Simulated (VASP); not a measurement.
Here is a VASP 6.6.1 calculation.

File INCAR:

```
SYSTEM = Mg3CdS4
PREC = Accurate
ENCUT = 520
EDIFF = 1E-6
ISMEAR = 0
SIGMA = 0.02
LREAL = .False.
LASPH = .True.
NELM = 100
ALGO = Normal
ISIF = 2
LWAVE = .False.
LCHARG = .True.
GGA = PE
LELF = .True.
LVHAR = .True.
NBANDS = 31
```

The input KPOINTS:

```
regular mesh
0
Gamma
  8 8 4
  0 0 0
```

POSCAR

```
Mg3CdS4
1.0
    3.7522800000      0.0000000000      0.0000000000
    0.0000000000      3.7522800000      0.0000000000
    0.0000000000      0.0000000000     10.6323821000
Mg Cd S
3 1 4
Direct
    0.0000000000      0.0000000000      0.7456080000
    0.0000000000      0.0000000000      0.2543920000
    0.5000000000      0.5000000000      0.5000000000
    0.5000000000      0.5000000000      0.0000000000
    0.0000000000      0.0000000000      0.0000000000
    0.5000000000      0.5000000000      0.2568390000
    0.0000000000      0.0000000000      0.5000000000
    0.5000000000      0.5000000000      0.7431610000
```

Potentials or basis: VASP PAW PBE potentials, release 64 (Mg, Cd, S).

Command:

```bash
$ cat potpaw_PBE.64/Mg/POTCAR potpaw_PBE.64/Cd/POTCAR potpaw_PBE.64/S/POTCAR > POTCAR
$ mpirun -np 1 vasp_std > vasp.out
```

Q: What does it give for the pressure?

A: -0.1 GPa.

Q: Estimate the largest force.

A: 0.026 eV/Å.

Q: Estimate the band gap on the k mesh.

A: 1.04 eV (least direct gap 1.85 eV).

Forces in eV/Å, atoms in the order of the input:
```
Mg   0.000  0.000 -0.005
Mg   0.000  0.000  0.005
Mg   0.000  0.000  0.000
Cd   0.000  0.000  0.000
S    0.000  0.000  0.000
S    0.000  0.000  0.026
S    0.000  0.000  0.000
S    0.000  0.000 -0.026
```

A k mesh can miss the band edges.

Cost: a run of the PBE single point behind this (8 atoms in its input) took 78 s on one MPI rank of AMD EPYC 9R45 (Zen 5). The host was shared with other jobs, which can slow a run.
